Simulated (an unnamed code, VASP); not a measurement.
**One calculation of Ge, two programs**

```
Ge
1.0
     1.44152   -2.51355    0.00000
     1.44152    2.51355    0.00000
     0.00000    0.00000    5.03774
Ge
2
Direct
  0.66655 0.33345 0.25000
  0.33345 0.66655 0.75000
```

Alike in both runs: task single point; functional PBEsol; k mesh 20 × 20 × 12; occupations gaussian, width 0.15 eV; no spin polarisation.

|  | VASP | unnamed code |
| --- | --- | --- |
| version | VASP 6.6.1 | unnamed code |
| potentials or method | VASP PAW PBE potentials, release 64 (Ge_d) | scalar-relativistic, plane waves, PAW |
| plane-wave cutoff (eV) | 520 | 420 |
| valence electrons in the cell | 28 | 28 |

|  | VASP | unnamed code | unnamed code less VASP |
| --- | --- | --- | --- |
| gap on the k mesh at the Fermi level (eV) | none | none | - |
| pressure (GPa) | 0.7 | 0.7 | -0.04 |
| traceless stress, the component that is largest in VASP (GPa) | -1.52 | -1.52 | -0.005 |

VASP's potentials were made for PBE, not for PBEsol. A gap of «none» marks a metal or a gap that the smearing closes.

Time and hardware:

|  | VASP | unnamed code |
| --- | --- | --- |
| wall time | not given | 17 s |
| run on | 1 core | 1 thread |
| processor | Intel Xeon 8259CL | Intel Xeon at 2.7 GHz |
| launch command | `mpirun -np 1 vasp_std > vasp.out` | `dft run input.yaml --threads 1 --pin off --max-ram 2560MiB --backend cpu --events-out ev --progress --plain --runs-dir out` |

Each run was timed once on a host shared with other jobs, which can slow it. A time includes anything else that the run computed. The unnamed code was a development build. These times show the scale of the cost.
